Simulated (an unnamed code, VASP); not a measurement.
**One calculation of GdH6N3, two programs**

File INCAR:

```
  PREC = Accurate
  ENCUT = 520
  EDIFF = 1E-6
  ISMEAR = 0
  SIGMA = 0.01
  LREAL = F
  LASPH = T
  NELM = 150
  ALGO = Normal
  ISIF = 2
  LWAVE = F
  LCHARG = F
  MAGMOM = 0 0 7 0 0 0 0 0 0 0 0 0 0 0 0 0 0 0 0 0 0 0 0 0 0 0 0 0 0 0
  LORBIT = 11
  LSORBIT = T
  GGA_COMPAT = F
  LORBMOM = T
  LMAXMIX = 6
  LDAU = T
  LDAUTYPE = 2
  LDAUL = 3 -1 -1
  LDAUU = 5 0 0
  LDAUJ = 0 0 0
  LDAUPRINT = 1
  GGA = PE
  NBANDS = 59
```

The input KPOINTS:

```
regular mesh
0
Gamma
  1 1 1
```

The input POSCAR:

```
GdH6N3
1.0
   13.9100000000      0.0000000000      0.0000000000
    0.0000000000     14.6700000000      0.0000000000
    0.0000000000      0.0000000000      9.6400000000
Gd N H
1 3 6
Direct
    0.4762149500      0.4996612100      0.5157769700
    0.6326168200      0.5007177900      0.4828143200
    0.3968217100      0.6289816000      0.5271960600
    0.3963457900      0.3706646200      0.5018381700
    0.6768188400      0.5561554200      0.4769668000
    0.6763839000      0.4458404900      0.4668049800
    0.3240409800      0.6371990500      0.5329678400
    0.4240366600      0.6935562400      0.5222489600
    0.3235082700      0.3623060700      0.5052064300
    0.4234004300      0.3067484700      0.4864937800
```

Input for the unnamed code:

```yaml
crystal:
  lattice:
    - [13.91, 0.0, 0.0]
    - [0.0, 14.67, 0.0]
    - [0.0, 0.0, 9.64]
  atoms:
    - { symbol: Gd, position: [0.47621495, 0.49966121, 0.51577697], spin: 7.0, spin_axis: [0.0, 0.0, 1.0] }
    - { symbol: "N", position: [0.63261682, 0.50071779, 0.48281432] }
    - { symbol: H, position: [0.67681884, 0.55615542, 0.4769668] }
    - { symbol: H, position: [0.6763839, 0.44584049, 0.46680498] }
    - { symbol: "N", position: [0.39682171, 0.6289816, 0.52719606] }
    - { symbol: H, position: [0.32404098, 0.63719905, 0.53296784] }
    - { symbol: H, position: [0.42403666, 0.69355624, 0.52224896] }
    - { symbol: "N", position: [0.39634579, 0.37066462, 0.50183817] }
    - { symbol: H, position: [0.32350827, 0.36230607, 0.50520643] }
    - { symbol: H, position: [0.42340043, 0.30674847, 0.48649378] }
basis:
  ecutwfc: 420
  ecutrho_ratio: 4
kpoints:
  mp_grid: { grid: [1, 1, 1] }
hamiltonian:
  xc: pbe
  hubbard: { sites: [{ species: Gd, l: f, u_eff: 5.0 }] }
scf:
  occupations: { method: gaussian, width: 0.01 }
output:
  forces: true
  eigenvalues: true
  populations: true
  hubbard: { sites: [{ species: Gd, l: f }] }
magnetization:
  noncollinear: true
  spin_orbit: true
```

Alike in both runs: task single point; functional PBE; k mesh 1 × 1 × 1; occupations gaussian, width 0.01 eV; non-collinear spin, spin-orbit coupling; Hubbard terms Gd f U = 5.0 eV.

|  | VASP | unnamed code |
| --- | --- | --- |
| version | VASP 6.6.1 | unnamed code |
| potentials or method | VASP PAW PBE potentials, release 64 (Gd, N, H) | plane waves, PAW |
| plane-wave cutoff (eV) | 520 | 420 |
| valence electrons in the cell | 39 | 39 |

The unnamed code gave:

* rms of the force components (eV/Å): 0.043
* net moment per atom (μB): 0.69

Question: Estimate VASP's values.

Answer: rms of the force components (eV/Å): 0.038; net moment per atom (μB): 0.70.

The programs project onto different local orbitals, so the same U acts differently, and such runs can settle in different states.

Cost of the runs:

- unnamed code: 117 s of wall time on 2 threads of an Intel Xeon Platinum 8375C (Ice Lake), started by `dft run input.yaml --threads 2 --pin off --max-ram 5120MiB --backend cpu --events-out ev --progress --plain --runs-dir out`.

Each run was timed once on a shared host, so it is rough. A time includes anything else that the run computed. The unnamed code was a development build.
